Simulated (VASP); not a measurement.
A run of VASP 6.6.1:

INCAR

```
  ALGO = Normal
  EDIFF = 1E-7
  EDIFFG = -0.03
  ENCUT = 500
  GGA = PE
  GGA_COMPAT = F
  IBRION = 2
  ISIF = 3
  ISMEAR = -1
  LASPH = T
  LCHARG = F
  LREAL = F
  LWAVE = F
  NELM = 120
  NELMIN = 4
  NSW = 60
  PREC = Accurate
  SIGMA = 0.1
```

KPOINTS

```
k-points
0
Gamma
  14 14 14
```

File POSCAR:

```
Nb
1.0
   -1.6868360000      1.6868360000      1.6868360000
    1.6868360000     -1.6868360000      1.6868360000
    1.6868360000      1.6868360000     -1.6868360000
Nb
1
Direct
    0.0000000000      0.0000000000      0.0000000000
```

Potentials or basis: VASP PAW PBE potentials, release 64 (Nb_sv).

Run with:

```bash
$ cat potpaw_PBE.64/Nb_sv/POTCAR > POTCAR
$ mpirun -np 1 vasp_std > vasp.out
```

Hardware: 1 thread of Intel(R) Xeon(R) Processor (Emerald Rapids), with other jobs on the host.

**Question.** How long does it take, and how much memory?

**Answer.** It took 38 s on 1 thread of Intel(R) Xeon(R) Processor (Emerald Rapids), on a shared host, peak memory 0.16 GiB. Counts: scf iterations 44, k points 104, ion steps 4.
